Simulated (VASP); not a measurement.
A run of VASP 6.6.1 is set up as follows.

INCAR

```
PREC = Accurate ; ENCUT = 600
EDIFF = 1E-6 ; ISMEAR = 0
SIGMA = 0.1 ; LREAL = F
LASPH = T ; NELM = 120
ALGO = Normal ; ISIF = 2
LWAVE = F ; LCHARG = T
GGA = PS ; LELF = T
LVHAR = T ; NBANDS = 34
GGA_COMPAT = F
```

File KPOINTS:

```
Automatic mesh
0
Gamma
  10 10 8
```

POSCAR

```
CoSi2
1.0
    2.7757853390      2.7757853390      0.0000000000
   -2.6263710564      2.6263710564      0.0000000000
    0.0000000000      0.0000000000      5.2527421128
Co Si
2 4
Direct
    0.0000000000      0.0000000000      0.0000000000
    0.5000000000      0.5000000000      0.5000000000
    0.0000000000      0.5000000000      0.7458879037
    0.5000000000      0.0000000000      0.7541120963
    0.5000000000      0.0000000000      0.2458879037
    0.0000000000      0.5000000000      0.2541120963
```

Potentials or basis: VASP PAW PBE potentials, release 64 (Co_sv, Si).

Run with:

```bash
$ cat potpaw_PBE.64/Co_sv/POTCAR potpaw_PBE.64/Si/POTCAR > POTCAR
$ mpirun -np 1 vasp_std > vasp.out
```

**Question.** Predict the largest force.

**Answer.** 0.182 eV/Å.

**Question.** What does it give for the pressure?

**Answer.** -4.5 GPa.

**Question.** Predict the band gap on the k mesh.

**Answer.** Zero (bands 25 and 26 overlap by 2.87 eV).

Forces in eV/Å, atoms in the order of the input:
```
Co   0.000  0.000  0.000
Co   0.000  0.000  0.000
Si   0.000  0.000 -0.182
Si   0.000  0.000  0.182
Si   0.000  0.000 -0.182
Si   0.000  0.000  0.182
```

Caveat: the cell differs from its parent crystal (uniaxial strain along a: +4.5 %); the cell stands under tension; the PAW data sets were made with another functional, which shifts forces and pressure a little; the run has no spin polarisation. Spin polarisation is off, so any magnetic state and its effect on volume and gap are missing.

Run time: the PBEsol single point behind this (6 atoms in its input) needed 3.6 min of wall time on one MPI rank of Intel Xeon 6975P-C (Granite Rapids). The host was shared with other jobs.
